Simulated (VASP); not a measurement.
Runs of VASP 6.6.1 on Cr. The structure is that of space group P6/mmm (No. 191), or close to it. The cells are those of the table. 

```tsv
cell	k mesh	gap on the mesh (eV)	pressure (GPa)
a = 4.145, b = 4.145, c = 2.246 Å, angles 90.0, 90.0, 120.0°, 3 atoms	10 × 10 × 15	none	21.8
a = 4.204, b = 4.204, c = 2.278 Å, angles 90.0, 90.0, 120.0°, 3 atoms	10 × 10 × 15	none	9.6
a = 4.262, b = 4.262, c = 2.309 Å, angles 90.0, 90.0, 120.0°, 3 atoms	11 × 11 × 18	none	-0.2
a = 4.318, b = 4.318, c = 2.340 Å, angles 90.0, 90.0, 120.0°, 3 atoms	10 × 10 × 15	none	(b)
a = 4.084, b = 4.084, c = 2.213 Å, angles 90.0, 90.0, 120.0°, 3 atoms	10 × 10 × 15	none	36.9
a = 4.262, b = 4.262, c = 2.309 Å, angles 90.0, 90.0, 120.0°, 3 atoms	10 × 10 × 15	none	(a)
a = 4.426, b = 4.426, c = 2.398 Å, angles 90.0, 90.0, 120.0°, 3 atoms	10 × 10 × 15	none	-19.8
a = 4.373, b = 4.373, c = 2.369 Å, angles 90.0, 90.0, 120.0°, 3 atoms	10 × 10 × 15	none	-14.7
```

Alike in all rows: task single point; level RPBE; potentials or basis VASP PAW PBE potentials, release 64 (Cr_pv); no spin polarisation; cutoff (eV) 520; smearing fermi-dirac 0.1 eV.

Q: Estimate the missing entries.

A: (a) -0.3; (b) -8.2.

Caveats: the PAW data sets were made with another functional, which shifts forces and pressure a little; the run has no spin polarisation.

A gap of «none» marks levels without a gap at the run's occupations.

Time and hardware: 8 timed runs behind this (RPBE single point; inputs of 3 atoms) took 34 to 66 s of wall time each (median 43 s), on one MPI rank of Intel Xeon 6975P-C (Granite Rapids). Launch command: `mpirun -np 1 vasp_std > vasp.out`. The hosts were shared with other jobs.
